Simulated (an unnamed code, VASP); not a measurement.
## Two plane-wave programs on Cl

```
Cl
1.0
     3.51924    0.00000    0.00000
    -1.75962    3.04776    0.00000
     0.00000    0.00000   11.35026
Cl
4
Cartesian
  0.0000 0.0000 0.0000
  0.0000 0.0000 5.6751
  0.0000 2.0318 8.5127
  1.7596 1.0159 2.8376
```

Alike in both runs: task relaxation of cell and atoms; functional PBEsol; k mesh 6 × 6 × 2; occupations gaussian, width 0.1 eV; no spin polarisation.

```csv
,VASP,unnamed code
version,VASP 6.6.1,unnamed code
potentials or method,"VASP PAW PBE potentials, release 64 (Cl), cutoff 500 eV","scalar-relativistic, plane waves, PAW"
valence electrons in the cell,28,28
```

The unnamed code gave:

```
gap on the k mesh at the Fermi level, each at its own relaxed structure (eV) : none
relaxed volume (Å³/atom)                                                     : 20.92
relaxed cell length with the largest relative difference (Å)                 : 7.534
```

Question: Estimate VASP's values.

Answer: gap on the k mesh at the Fermi level, each at its own relaxed structure (eV): none; relaxed volume (Å³/atom): 20.76; relaxed cell length with the largest relative difference (Å): 7.606.

VASP's potentials were made for PBE, not for PBEsol. A gap of «none» marks a metal or a gap that the smearing closes.

Noted on VASP's run: the volume moved by over 15 %.
